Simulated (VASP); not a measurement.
# Zr (Im-3m) in VASP: relaxation of cell and atoms with r2SCAN

Aim: the relaxation of cell and atoms of Zr with r2SCAN.

Program: VASP 6.6.1. These are calculated values, not measurements. Logs are shortened: lines on timing, memory, paths and dates and some standing lists are left out, and cuts for length are marked.

### 1 The cell of the first run

The structure is cubic, space group Im-3m (No. 229). Conventional cell: a = 3.598 Å, b = 3.598 Å, c = 3.598 Å, α = 90.00°, β = 90.00°, γ = 90.00°. Within 4.1 Å of Zr (site symmetry m-3m) lie 14 Zr at 3.12 to 3.60 Å.

This isn't the form of Zr at room conditions, which is hcp.

### 2 Relaxation of cell and atoms, r2SCAN, collinear spin

POSCAR reads:

```
Zr
1.0
   -1.7987839886      1.7987839886      1.7987839886
    1.7987839886     -1.7987839886      1.7987839886
    1.7987839886      1.7987839886     -1.7987839886
Zr
1
Direct
    0.0000000000      0.0000000000      0.0000000000
```

INCAR.step1 reads:

```
SYSTEM = Zr
ALGO = Normal
EDIFF = 1E-4
ENCUT = 600
GGA = PE
ISMEAR = -1
ISPIN = 2
LASPH = .True.
LCHARG = .False.
LMAXMIX = 4
LREAL = .False.
LWAVE = .True.
MAGMOM = 1
NELM = 150
PREC = Accurate
SIGMA = 0.05
```

INCAR.step2 reads:

```
SYSTEM = Zr
ALGO = Normal
EDIFF = 1E-6
EDIFFG = -0.01
ENCUT = 600
IBRION = 2
ISIF = 3
ISMEAR = -1
ISPIN = 2
ISTART = 1
LASPH = .True.
LCHARG = .False.
LMAXMIX = 4
LMIXTAU = .True.
LORBIT = 11
LREAL = .False.
LWAVE = .False.
MAGMOM = 1
METAGGA = R2SCAN
NELM = 150
NSW = 80
PREC = Accurate
SIGMA = 0.05
```

KPOINTS reads:

```
k-points
0
Gamma
  12 12 12
  0 0 0
```

Potentials or basis: VASP PAW PBE potentials, release 64 (Zr_sv).

The run is started by

```console
> cat potpaw_PBE.64/Zr_sv/POTCAR > POTCAR
> cp INCAR.step1 INCAR
> mpirun -np 1 vasp_std > vasp.out
> cp INCAR.step2 INCAR
> mpirun -np 1 vasp_std > vasp.out
```

OUTCAR:

```text
SYSTEM = Zr
   EDIFF = 1E-6
   EDIFFG = -0.01
   ENCUT = 600
   IBRION = 2
   ISIF = 3
   ISMEAR = -1
   ISPIN = 2
   ISTART = 1
   LASPH = .True.
   LORBIT = 11
   LREAL = .False.
   METAGGA = R2SCAN
   NELM = 150
   NSW = 80
   PREC = Accurate

 ion  position               nearest neighbor table
   1  0.000  0.000  0.000-

  LATTYP: Found a body centered cubic cell.
 ALAT       =     3.5975679772

  Lattice vectors:

 A1 = (  -1.7987839886,   1.7987839886,   1.7987839886)
 A2 = (   1.7987839886,  -1.7987839886,   1.7987839886)
 A3 = (   1.7987839886,   1.7987839886,  -1.7987839886)

Analysis of symmetry for initial positions (statically):
=====================================================================
 Subroutine PRICEL returns:
 Original cell was already a primitive cell.

 Routine SETGRP: Setting up the symmetry group for a
 body centered cubic supercell.

 Subroutine GETGRP returns: Found 48 space group operations
 (whereof 48 operations were pure point group operations)
 out of a pool of 48 trial point group operations.

The static configuration has the point symmetry O_h .

Analysis of symmetry for dynamics (positions and initial velocities):
=====================================================================
 Subroutine PRICEL returns:
 Original cell was already a primitive cell.

 Routine SETGRP: Setting up the symmetry group for a
 body centered cubic supercell.

 Subroutine GETGRP returns: Found 48 space group operations
 (whereof 48 operations were pure point group operations)
 out of a pool of 48 trial point group operations.

The dynamic configuration has the point symmetry O_h .

Analysis of structural, dynamic, and magnetic symmetry:
=====================================================================
 Subroutine PRICEL returns:
 Original cell was already a primitive cell.

 Routine SETGRP: Setting up the symmetry group for a
 body centered cubic supercell.

 Subroutine GETGRP returns: Found 48 space group operations
 (whereof 48 operations were pure point group operations)
 out of a pool of 48 trial point group operations.

The overall configuration has the point symmetry O_h .

 Subroutine INISYM returns: Found 48 space group operations
 (whereof 48 operations are pure point group operations),
 and found     1 'primitive' translations

----------------------------------------------------------------------------------------

                                     Primitive cell

  volume of cell :      23.2808

  direct lattice vectors                    reciprocal lattice vectors
[... 107 lines left out ...]
  Fermi-wavevector in a.u.,A,eV,Ry     =   1.312612  2.480476 23.442147  1.722949
  Thomas-Fermi vector in A             =   2.442992
   LORBIT       =     11    0 simple, 1 ext, 2 COOP (PROOUT), +10 PAW based schemes
   METAGGA = R2SCAN    functional components
   LHFCALC =     F    Hartree Fock is set to
   AEXX    =    0.0000 exact exchange contribution
   IVDW    =     0    specifies the selected vdW correction
   LEPSILON=     F    determine dielectric tensor
   LRPA    =     F    only Hartree local field effects (RPA)
 conjugate gradient relaxation of ions
 spin polarized calculation
  energy-cutoff  :      600.00
  volume of cell :       23.28
 maximum number of plane-waves:       798
 NGX is ok and might be reduce to    28

--------------------------------------- Ionic step        1  -------------------------------------------

 number of electron      12.0000000 magnetization      -0.0006097

 Free energy of the ion-electron system (eV)
  ---------------------------------------------------
  ext. energy  EPLUGINS =         0.00000000
  ---------------------------------------------------
  free energy    TOTEN  =       -22.63636028 eV

  energy without entropy =      -22.62066192  energy(sigma->0) =      -22.62851110

------------------------ aborting loop because EDIFF is reached ----------------------------------------

  FORCE on cell =-STRESS in cart. coord.  units (eV):
  Direction    XX          YY          ZZ          XY          YZ          ZX
  --------------------------------------------------------------------------------------
  -------------------------------------------------------------------------------------
  Total       -0.1677236     -0.1677236     -0.1677236     -0.0000000      0.0000000     -0.0000000
  in kB      -11.5427096    -11.5427096    -11.5427096     -0.0000000      0.0000000     -0.0000000
  external PRESSURE =     -11.5427096 kB  Pullay stress =       0.0000000 kB
[... 57 lines left out ...]
--------------------------------------- Ionic step        3  -------------------------------------------

 number of electron      12.0000000 magnetization      -0.0000405

 Free energy of the ion-electron system (eV)
  ---------------------------------------------------
  ext. energy  EPLUGINS =         0.00000000
  ---------------------------------------------------
  free energy    TOTEN  =       -22.63748547 eV

  energy without entropy =      -22.62207777  energy(sigma->0) =      -22.62978162

 E-fermi :   8.8659     XC(G=0): -12.0314

 val. band max:        8.8554788033   @ k =   0.1667   0.0833   0.0833
 cond. band min:       8.8836886518   @ k =   0.3333   0.2500   0.0000
 fundamental gap:      0.0282098485
 Fermi energy:         8.8658644712

 spin component 1

 k-point     1 :       0.0000    0.0000    0.0000
  band No.  band energies     occupation
      1     -41.2909      1.00000
      2     -18.0706      1.00000
      3     -18.0706      1.00000
      4     -18.0706      1.00000
      5       3.1498      1.00000
      6      10.2054      0.00000
      7      10.2054      0.00000
      8      10.2054      0.00000
      9      12.7631      0.00000
     10      12.7631      0.00000
     11      21.8548      0.00000
[... 310 lines left out ...]
  band No.  band energies     occupation
      1     -41.1149      1.00000
      2     -19.0581      1.00000
      3     -18.4505      1.00000
      4     -18.1509      1.00000
      5       6.4216      1.00000
      6       8.1542      1.00000
      7       9.8978      0.00000
      8      12.9731      0.00000
      9      13.5162      0.00000
     10      16.3774      0.00000
     11      19.2424      0.00000

 [... further k-points ...]

 spin component 2

 k-point     1 :       0.0000    0.0000    0.0000
  band No.  band energies     occupation
      1     -41.2909      1.00000
      2     -18.0707      1.00000
      3     -18.0707      1.00000
      4     -18.0707      1.00000
      5       3.1497      1.00000
      6      10.2054      0.00000
      7      10.2054      0.00000
      8      10.2054      0.00000
      9      12.7631      0.00000
     10      12.7631      0.00000
     11      21.8548      0.00000
[... 350 lines left out ...]
  FREE ENERGIE OF THE ION-ELECTRON SYSTEM (eV)
  ---------------------------------------------------
  free  energy   TOTEN  =       -22.6374854661 eV

  energy  without entropy=      -22.6220777684  energy(sigma->0) =      -22.62978162

 reached required accuracy - stopping structural energy minimisation

 total charge

# of ion       s       p       d       tot
------------------------------------------
    1        2.220   5.957   1.648   9.825

 magnetization (x)

# of ion       s       p       d       tot
------------------------------------------
    1        0.000  -0.000  -0.000  -0.000
```

OUTCAR.step1:

```text
SYSTEM = Zr
   EDIFF = 1E-4
   ENCUT = 600
   GGA = PE
   ISMEAR = -1
   ISPIN = 2
   LASPH = .True.
[... 911 lines left out ...]
 -----------------------------------------------------------------------------------
      0.00000      0.00000      0.00000         0.000000     -0.000000      0.000000
 -----------------------------------------------------------------------------------
    total drift:                               -0.000000     -0.000000     -0.000000

  FREE ENERGIE OF THE ION-ELECTRON SYSTEM (eV)
  ---------------------------------------------------
  free  energy   TOTEN  =        -8.4416859183 eV

  energy  without entropy=       -8.4257819829  energy(sigma->0) =       -8.43373395
```

Run time: 4.1 min. Hardware: 1 thread of Intel Xeon 6975P-C (Granite Rapids), shared host; peak memory 0.21 GiB.

Results:

```yaml
Free_energy: -22.6375 eV
Relaxed_volume: 22.97 Å³/atom
Relaxed_cell: a = 3.102 Å, b = 3.102 Å, c = 3.102 Å, α = 109.47°, β = 109.47°, γ = 109.47°
Space_group_after_relaxing_to_0.1_Å: Im-3m (No. 229)
Energy_gained_by_relaxing: 1.1 meV/atom
Ionic_steps: 3
Pressure_after_relaxing: 0.0 GPa
Band_gap_on_the_k_mesh: zero (filled and empty bands overlap)
Net_moment: 0.00 μB per cell
Valence_electrons_inside_the_program's_atomic_spheres: Zr 9.82
```

Step by step:
| step | energy change (eV) | largest force (eV/Å) | pressure (GPa) | volume (Å³) |
| --- | --- | --- | --- | --- |
| 1 | 0.0000 | 0.0000 | -1.15 | 23.28 |
| 2 | -0.0004 | 0.0000 | 0.98 | 22.72 |
| 3 | -0.0011 | 0.0000 | -0.03 | 22.97 |

Final structure:
```yaml
crystal:
  lattice:
    - [-1.79079, 1.79079, 1.79079]
    - [1.79079, -1.79079, 1.79079]
    - [1.79079, 1.79079, -1.79079]
  atoms:
    - { symbol: Zr, position: [0.00000, 0.00000, 0.00000] }
```

Caveat: the PAW data sets were made with another functional, which shifts forces and pressure a little.

The gap in the log of VASP goes by the Fermi energy; the results here count the filled bands.